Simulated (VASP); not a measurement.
# Nb3MoS8 (P-6m2) in VASP: a series of runs

Nb3MoS8 is run at these levels: PBE; tasks: single point.

Everything below comes from runs of VASP 6.6.1. Logs are shortened: lines on timing, memory, paths and dates and some standing lists are left out, and cuts for length are marked.

### 1 The cell of the first run

The structure is hexagonal, space group P-6m2 (No. 187). Conventional cell: a = 3.308 Å, b = 3.308 Å, c = 27.540 Å, α = 90.00°, β = 90.00°, γ = 120.00°. Nb (site symmetry -6m2) has 6 S at 2.48 Å and 6 Nb at 3.31 Å within 3.4 Å. Nb (site symmetry 3m) has 6 S at 2.48 Å and 6 Nb at 3.31 Å within 3.4 Å. Within 3.4 Å of Mo (site symmetry -6m2) lie 6 S at 2.44 Å and 6 Mo at 3.31 Å. S (site symmetry 3m) has 3 Nb at 2.48 Å and 7 S at 3.15 to 3.31 Å within 3.4 Å. S (site symmetry 3m) has 3 Nb at 2.48 Å and 7 S at 3.15 to 3.31 Å within 3.4 Å. S (site symmetry 3m) has 3 Nb at 2.48 Å and 7 S at 3.15 to 3.31 Å within 3.4 Å. S (site symmetry 3m) has 3 Mo at 2.44 Å and 7 S at 3.05 to 3.31 Å within 3.4 Å.

### 2 Single point, PBE

INCAR reads:

```
SYSTEM = Nb3MoS8
PREC     = Accurate       ! precision mode
ENCUT    = 500            ! plane-wave cutoff, eV
EDIFF    = 1E-6           ! SCF threshold, eV
ISMEAR   = 0              ! smearing method
SIGMA    = 0.2            ! smearing width, eV
LREAL    = .False.        ! projectors in reciprocal space
LASPH    = .True.         ! aspherical terms in the spheres
NELM     = 120            ! most SCF steps
ALGO     = Normal         ! electronic algorithm
ISIF     = 2              ! what is computed and relaxed
LWAVE    = .False.        ! write WAVECAR
LCHARG   = .True.         ! write CHGCAR
GGA      = PE             ! functional
LELF     = .True.         ! ELF
LVHAR    = .True.       
NBANDS   = 62             ! bands
GGA_COMPAT= .False.
```

KPOINTS reads:

```
regular mesh
0
Gamma
  6 6 1
  0 0 0
```

POSCAR reads:

```
Nb3MoS8
1.0
    3.3083288944      0.0000000000      0.0000000000
   -1.6541644472      2.8650968666      0.0000000000
    0.0000000000      0.0000000000     27.5396344996
Nb Mo S
3 1 8
Direct
    0.6666666667      0.3333333333      0.0000000000
    0.3333333333      0.6666666667      0.2501750795
    0.3333333333      0.6666666667      0.7498249205
    0.6666666667      0.3333333333      0.5000000000
    0.6666666667      0.3333333333      0.1930229195
    0.6666666667      0.3333333333      0.6926042524
    0.3333333333      0.6666666667      0.0571879521
    0.3333333333      0.6666666667      0.5553004095
    0.6666666667      0.3333333333      0.3073957476
    0.6666666667      0.3333333333      0.8069770805
    0.3333333333      0.6666666667      0.9428120479
    0.3333333333      0.6666666667      0.4446995905
```

Potentials or basis: VASP PAW PBE potentials, release 64 (Nb_sv, Mo_sv, S).

Started as:

```bash
$ cat potpaw_PBE.64/Nb_sv/POTCAR potpaw_PBE.64/Mo_sv/POTCAR potpaw_PBE.64/S/POTCAR > POTCAR
$ mpirun -np 1 vasp_std > vasp.out
```

OUTCAR:

```text
SYSTEM = Nb3MoS8
   PREC = Accurate
   ENCUT = 500
   EDIFF = 1E-6
   ISMEAR = 0
   LREAL = .False.
   LASPH = .True.
   NELM = 120
   ISIF = 2
   GGA = PE

 ion  position               nearest neighbor table
   1  0.667  0.333  0.000-   7 2.48  11 2.48   7 2.48  11 2.48   7 2.48  11 2.48
   2  0.333  0.667  0.250-   5 2.48   5 2.48   5 2.48   9 2.48   9 2.48   9 2.48
   3  0.333  0.667  0.750-  10 2.48  10 2.48  10 2.48   6 2.48   6 2.48   6 2.48
   4  0.667  0.333  0.500-   8 2.44  12 2.44   8 2.44  12 2.44   8 2.44  12 2.44
   5  0.667  0.333  0.193-   2 2.48   2 2.48   2 2.48
   6  0.667  0.333  0.693-   3 2.48   3 2.48   3 2.48
   7  0.333  0.667  0.057-   1 2.48   1 2.48   1 2.48
   8  0.333  0.667  0.555-   4 2.44   4 2.44   4 2.44
   9  0.667  0.333  0.307-   2 2.48   2 2.48   2 2.48
  10  0.667  0.333  0.807-   3 2.48   3 2.48   3 2.48
  11  0.333  0.667  0.943-   1 2.48   1 2.48   1 2.48
  12  0.333  0.667  0.445-   4 2.44   4 2.44   4 2.44

  LATTYP: Found a hexagonal cell.
 ALAT       =     3.3083288944
 C/A-ratio  =     8.3243339398

  Lattice vectors:

 A1 = (   3.3083288944,   0.0000000000,   0.0000000000)
 A2 = (  -1.6541644472,   2.8650968666,   0.0000000000)
 A3 = (   0.0000000000,   0.0000000000,  27.5396344996)

Analysis of symmetry for initial positions (statically):
=====================================================================
 Subroutine PRICEL returns:
 Original cell was already a primitive cell.

 Routine SETGRP: Setting up the symmetry group for a
 hexagonal supercell.

 Subroutine GETGRP returns: Found 12 space group operations
 (whereof 12 operations were pure point group operations)
 out of a pool of 24 trial point group operations.

The static configuration has the point symmetry D_3h.

Analysis of symmetry for dynamics (positions and initial velocities):
=====================================================================
 Subroutine PRICEL returns:
 Original cell was already a primitive cell.

 Routine SETGRP: Setting up the symmetry group for a
 hexagonal supercell.

 Subroutine GETGRP returns: Found 12 space group operations
 (whereof 12 operations were pure point group operations)
 out of a pool of 24 trial point group operations.
[... 108 lines left out ...]
   NFREE  =      0    steps in history (QN), initial steepest desc. (CG)
   ISIF   =      2    stress and relaxation
   ISYM   =      2    0-nonsym 1-usesym 2-fastsym
   POTIM  = 0.5000    time-step for ionic-motion
   TEBEG  =    0.0;   TEEND  =   0.0 temperature during run
   PSTRESS=    0.0 pullay stress
   NELECT =     101.0000    total number of electrons
   NUPDOWN=      -1.0000    fix difference up-down
   EMIN   =  10.00;   EMAX   =-10.00  energy-range for DOS
   EFERMI =   0.00;   METHOD = LEGACY
   ISMEAR =     0;   SIGMA  =   0.20  broadening in eV -4-tet -1-fermi 0-gaus
   EFERMI_NEDOS =   21; number of points for ismear=-14 and -15
   IALGO  =     38    algorithm
   IMIX   =      4    mixing-type and parameters
     AMIX     =   0.40;   BMIX     =  1.00
     AMIX_MAG =   1.60;   BMIX_MAG =  1.00
  volume/ion in A,a.u.               =      21.75       146.80
  Fermi-wavevector in a.u.,A,eV,Ry     =   1.192925  2.254302 19.362052  1.423071
  Thomas-Fermi vector in A             =   2.328952
   LORBIT       =      0    0 simple, 1 ext, 2 COOP (PROOUT), +10 PAW based schemes
   GGA     = PE    functional components
   LHFCALC =     F    Hartree Fock is set to
   AEXX    =    0.0000 exact exchange contribution
   IVDW    =     0    specifies the selected vdW correction
   LEPSILON=     F    determine dielectric tensor
   LRPA    =     F    only Hartree local field effects (RPA)
 non-spin polarized calculation
 Gauss-broadening in eV      SIGMA  =   0.20
  energy-cutoff  :      500.00
  volume of cell :      261.04
 maximum number of plane-waves:      6720
   NGX = 13   NGY = 13   NGZ =101

 number of electron     100.9999998 magnetization

 Free energy of the ion-electron system (eV)
  ---------------------------------------------------
  ext. energy  EPLUGINS =         0.00000000
  ---------------------------------------------------
  free energy    TOTEN  =       -86.70963779 eV

  energy without entropy =      -86.53691795  energy(sigma->0) =      -86.62327787

 E-fermi :   4.9446     XC(G=0):  -9.6064

 val. band max:        4.9061773729   @ k =   0.0000   0.0000   0.0000
 cond. band min:       4.9597499730   @ k =   0.3333   0.1667   0.0000
 fundamental gap:      0.0535726001
 Fermi energy:         4.9445835496

 k-point     1 :       0.0000    0.0000    0.0000
  band No.  band energies     occupation
      1     -56.4825      2.00000
      2     -49.9878      2.00000
      3     -49.9867      2.00000
      4     -49.9867      2.00000
      5     -30.5541      2.00000
      6     -30.4658      2.00000
[... 444 lines left out ...]
     61       8.8908      0.00000
     62       8.9473      0.00000

------------------------ aborting loop because EDIFF is reached ----------------------------------------

  FORCE on cell =-STRESS in cart. coord.  units (eV):
  Direction    XX          YY          ZZ          XY          YZ          ZX
  --------------------------------------------------------------------------------------
  -------------------------------------------------------------------------------------
  Total       -0.3919530     -0.3919530     -0.3077740      0.0000000      0.0000000      0.0000000
  in kB       -2.4056830     -2.4056830     -1.8890194      0.0000000      0.0000000      0.0000000
  external PRESSURE =      -2.2334618 kB  Pullay stress =       0.0000000 kB

 VOLUME and BASIS-vectors are now :
 -----------------------------------------------------------------------------
  energy-cutoff  :      500.00
  volume of cell :      261.04
      direct lattice vectors                 reciprocal lattice vectors
     3.308328894  0.000000000  0.000000000     0.302267408  0.174514169  0.000000000
    -1.654164447  2.865096867  0.000000000     0.000000000  0.349028339  0.000000000
     0.000000000  0.000000000 27.539634500     0.000000000  0.000000000  0.036311303

 POSITION                                       TOTAL-FORCE (eV/Angst)
 -----------------------------------------------------------------------------------
      1.65416      0.95503      0.00000        -0.000000     -0.000000     -0.000000
     -0.00000      1.91006      6.88973         0.000000      0.000000     -0.003161
     -0.00000      1.91006     20.64990         0.000000      0.000000      0.003161
      1.65416      0.95503     13.76982        -0.000000      0.000000     -0.000000
      1.65416      0.95503      5.31578         0.000000     -0.000000      0.021417
      1.65416      0.95503     19.07407         0.000000      0.000000      0.018354
     -0.00000      1.91006      1.57494         0.000000      0.000000     -0.018037
     -0.00000      1.91006     15.29277        -0.000000      0.000000     -0.007216
      1.65416      0.95503      8.46557         0.000000      0.000000     -0.018354
      1.65416      0.95503     22.22385        -0.000000     -0.000000     -0.021417
     -0.00000      1.91006     25.96470         0.000000      0.000000      0.018037
     -0.00000      1.91006     12.24686        -0.000000      0.000000      0.007216
 -----------------------------------------------------------------------------------
    total drift:                                0.000000     -0.000000     -0.000000

  FREE ENERGIE OF THE ION-ELECTRON SYSTEM (eV)
  ---------------------------------------------------
  free  energy   TOTEN  =       -86.7096377928 eV

  energy  without entropy=      -86.5369179478  energy(sigma->0) =      -86.62327787
```

OSZICAR:

```text
N       E                     dE             d eps       ncg     rms          rms(c)
DAV:   1     0.973765613879E+03    0.97377E+03   -0.50711E+04   908   0.147E+03
DAV:   2    -0.675355025841E+01   -0.98052E+03   -0.95427E+03  1194   0.487E+02
DAV:   3    -0.872450901616E+02   -0.80492E+02   -0.79279E+02  1272   0.124E+02
[... 24 lines left out ...]
DAV:  28    -0.867096656095E+02    0.74430E-04   -0.38126E-05   976   0.235E-02    0.152E-02
DAV:  29    -0.867096364445E+02    0.29165E-04   -0.49584E-05  1072   0.256E-02    0.111E-02
DAV:  30    -0.867096395691E+02   -0.31247E-05   -0.22876E-05   984   0.136E-02    0.695E-03
DAV:  31    -0.867096377562E+02    0.18130E-05   -0.49121E-06   896   0.678E-03    0.527E-03
DAV:  32    -0.867096377928E+02   -0.36671E-07   -0.63232E-07   720   0.242E-03
   1 F= -.86709638E+02 E0= -.86623278E+02  d E =-.172720E+00
```

stdout:

```text
POSCAR found type information on POSCAR NbMoS
 POSCAR found :  3 types and      12 ions
 scaLAPACK will be used
 LDA part: xc-table for (Slater+PW92), standard interpolation
 POSCAR, INCAR and KPOINTS ok, starting setup
 FFT: planning ... GRIDC
 FFT: planning ... GRID_SOFT
 FFT: planning ... GRID
 WAVECAR not read
 entering main loop
```

Wall time 7.1 min (1 thread of Oxide Virtual Turin-like, shared host); peak memory 0.35 GiB.

Results:

| Quantity | Value |
| --- | --- |
| Free energy | -86.7096 eV |
| Pressure | -0.2 GPa |
| Largest force | 0.021 eV/Å |
| Band gap on the k mesh | zero (an odd number of electrons rules out a gap without spin polarisation) |

Forces in eV/Å, atoms in the order of the input:
```
Nb   0.000  0.000  0.000
Nb   0.000  0.000 -0.003
Nb   0.000  0.000  0.003
Mo   0.000  0.000  0.000
S    0.000  0.000  0.021
S    0.000  0.000  0.018
S    0.000  0.000 -0.018
S    0.000  0.000 -0.007
S    0.000  0.000 -0.018
S    0.000  0.000 -0.021
S    0.000  0.000  0.018
S    0.000  0.000  0.007
```

Caveat: the k points lie up to 0.37 Å⁻¹ apart, too coarse for converged energies and pressures of a metal; this functional lacks dispersion, which binds layers or chains, so the pressure and a relaxed spacing across them are unreliable; an odd number of electrons without spin polarisation forces a metal; a magnetic or distorted state may lie lower.

### 3 Single point, PBE

INCAR reads:

```
PREC     = Accurate       # precision mode
ENCUT    = 500            # plane-wave cutoff, eV
EDIFF    = 1E-6           # SCF threshold, eV
ISMEAR   = 0              # smearing method
SIGMA    = 0.1            # smearing width, eV
LREAL    = False          # projectors in reciprocal space
LASPH    = True           # aspherical terms in the spheres
NELM     = 120            # most SCF steps
ALGO     = Normal         # electronic algorithm
ISIF     = 2              # what is computed and relaxed
LWAVE    = False          # write WAVECAR
LCHARG   = False          # write CHGCAR
GGA      = PE             # functional
NBANDS   = 62             # bands
GGA_COMPAT= False
```

KPOINTS reads:

```
Automatic mesh
0
Gamma
  12 12 2
```

POSCAR is that of step 2.

Potentials or basis: VASP PAW PBE potentials, release 64 (Nb_sv, Mo_sv, S).

Started as:

```bash
$ cat potpaw_PBE.64/Nb_sv/POTCAR potpaw_PBE.64/Mo_sv/POTCAR potpaw_PBE.64/S/POTCAR > POTCAR
$ mpirun -np 1 vasp_std > vasp.out
```

OUTCAR:

```text
PREC = Accurate
   ENCUT = 500
   EDIFF = 1E-6
   ISMEAR = 0
   LREAL = False
   LASPH = True
   NELM = 120
   ISIF = 2
   GGA = PE

 ion  position               nearest neighbor table
   1  0.667  0.333  0.000-   7 2.48  11 2.48   7 2.48  11 2.48   7 2.48  11 2.48
   2  0.333  0.667  0.250-   5 2.48   5 2.48   5 2.48   9 2.48   9 2.48   9 2.48
   3  0.333  0.667  0.750-  10 2.48  10 2.48  10 2.48   6 2.48   6 2.48   6 2.48
   4  0.667  0.333  0.500-   8 2.44  12 2.44   8 2.44  12 2.44   8 2.44  12 2.44
   5  0.667  0.333  0.193-   2 2.48   2 2.48   2 2.48
   6  0.667  0.333  0.693-   3 2.48   3 2.48   3 2.48
   7  0.333  0.667  0.057-   1 2.48   1 2.48   1 2.48
   8  0.333  0.667  0.555-   4 2.44   4 2.44   4 2.44
   9  0.667  0.333  0.307-   2 2.48   2 2.48   2 2.48
  10  0.667  0.333  0.807-   3 2.48   3 2.48   3 2.48
  11  0.333  0.667  0.943-   1 2.48   1 2.48   1 2.48
  12  0.333  0.667  0.445-   4 2.44   4 2.44   4 2.44

  LATTYP: Found a hexagonal cell.
 ALAT       =     3.3083288944
 C/A-ratio  =     8.3243339398

  Lattice vectors:

 A1 = (   3.3083288944,   0.0000000000,   0.0000000000)
 A2 = (  -1.6541644472,   2.8650968666,   0.0000000000)
 A3 = (   0.0000000000,   0.0000000000,  27.5396344996)

Analysis of symmetry for initial positions (statically):
=====================================================================
 Subroutine PRICEL returns:
 Original cell was already a primitive cell.

 Routine SETGRP: Setting up the symmetry group for a
 hexagonal supercell.

 Subroutine GETGRP returns: Found 12 space group operations
 (whereof 12 operations were pure point group operations)
 out of a pool of 24 trial point group operations.

The static configuration has the point symmetry D_3h.

Analysis of symmetry for dynamics (positions and initial velocities):
=====================================================================
 Subroutine PRICEL returns:
[... 158 lines left out ...]
   LEPSILON=     F    determine dielectric tensor
   LRPA    =     F    only Hartree local field effects (RPA)
 non-spin polarized calculation
 Gauss-broadening in eV      SIGMA  =   0.10
  energy-cutoff  :      500.00
  volume of cell :      261.04
 maximum number of plane-waves:      6720
   NGX = 13   NGY = 13   NGZ =101

 number of electron     100.9999998 magnetization

 Free energy of the ion-electron system (eV)
  ---------------------------------------------------
  ext. energy  EPLUGINS =         0.00000000
  ---------------------------------------------------
  free energy    TOTEN  =       -86.64435544 eV

  energy without entropy =      -86.60165527  energy(sigma->0) =      -86.62300535

 E-fermi :   4.9271     XC(G=0):  -9.6067

 val. band max:        4.9255066982   @ k =   0.0000   0.0000   0.0000
 cond. band min:       4.9284765078   @ k =   0.4167   0.0833   0.0000
 fundamental gap:      0.0029698096
 Fermi energy:         4.9271044066

 k-point     1 :       0.0000    0.0000    0.0000
  band No.  band energies     occupation
      1     -56.4604      2.00000
      2     -50.0005      2.00000
      3     -49.9989      2.00000
      4     -49.9989      2.00000
      5     -30.5283      2.00000
      6     -30.4457      2.00000
[... 1549 lines left out ...]
     61       8.1714      0.00000
     62       8.4497      0.00000

 [... further k-points ...]

------------------------ aborting loop because EDIFF is reached ----------------------------------------

  FORCE on cell =-STRESS in cart. coord.  units (eV):
  Direction    XX          YY          ZZ          XY          YZ          ZX
  --------------------------------------------------------------------------------------
  -------------------------------------------------------------------------------------
  Total       -0.4309625     -0.4309625     -0.4071189      0.0000000      0.0000000      0.0000000
  in kB       -2.6451109     -2.6451109     -2.4987663      0.0000000      0.0000000      0.0000000
  external PRESSURE =      -2.5963294 kB  Pullay stress =       0.0000000 kB

 VOLUME and BASIS-vectors are now :
 -----------------------------------------------------------------------------
  energy-cutoff  :      500.00
  volume of cell :      261.04
      direct lattice vectors                 reciprocal lattice vectors
     3.308328894  0.000000000  0.000000000     0.302267408  0.174514169  0.000000000
    -1.654164447  2.865096867  0.000000000     0.000000000  0.349028339  0.000000000
     0.000000000  0.000000000 27.539634500     0.000000000  0.000000000  0.036311303

 POSITION                                       TOTAL-FORCE (eV/Angst)
 -----------------------------------------------------------------------------------
      1.65416      0.95503      0.00000        -0.000000     -0.000000      0.000000
     -0.00000      1.91006      6.88973        -0.000000     -0.000000      0.000293
     -0.00000      1.91006     20.64990         0.000000     -0.000000     -0.000293
      1.65416      0.95503     13.76982        -0.000000      0.000000      0.000000
      1.65416      0.95503      5.31578        -0.000000     -0.000000      0.032172
      1.65416      0.95503     19.07407         0.000000     -0.000000      0.032935
     -0.00000      1.91006      1.57494         0.000000     -0.000000     -0.032654
     -0.00000      1.91006     15.29277         0.000000     -0.000000     -0.007305
      1.65416      0.95503      8.46557         0.000000      0.000000     -0.032935
      1.65416      0.95503     22.22385        -0.000000     -0.000000     -0.032172
     -0.00000      1.91006     25.96470        -0.000000     -0.000000      0.032654
     -0.00000      1.91006     12.24686         0.000000     -0.000000      0.007305
 -----------------------------------------------------------------------------------
    total drift:                                0.000000     -0.000000     -0.000000

  FREE ENERGIE OF THE ION-ELECTRON SYSTEM (eV)
  ---------------------------------------------------
  free  energy   TOTEN  =       -86.6443554368 eV

  energy  without entropy=      -86.6016552684  energy(sigma->0) =      -86.62300535
```

Run time: 21 min. Hardware: 1 thread of Oxide Virtual Turin-like, shared host; peak memory 0.59 GiB.

Results:

- Free energy: -86.6444 eV
- Pressure: -0.3 GPa
- Largest force: 0.033 eV/Å
- Band gap on the k mesh: zero (an odd number of electrons rules out a gap without spin polarisation)

Forces in eV/Å, atoms in the order of the input:
```
Nb   0.000  0.000  0.000
Nb   0.000  0.000  0.000
Nb   0.000  0.000  0.000
Mo   0.000  0.000  0.000
S    0.000  0.000  0.032
S    0.000  0.000  0.033
S    0.000  0.000 -0.033
S    0.000  0.000 -0.007
S    0.000  0.000 -0.033
S    0.000  0.000 -0.032
S    0.000  0.000  0.033
S    0.000  0.000  0.007
```

Caveat: this functional lacks dispersion, which binds layers or chains, so the pressure and a relaxed spacing across them are unreliable; an odd number of electrons without spin polarisation forces a metal; a magnetic or distorted state may lie lower.

The gap in the log of VASP goes by the Fermi energy; the results here count the filled bands.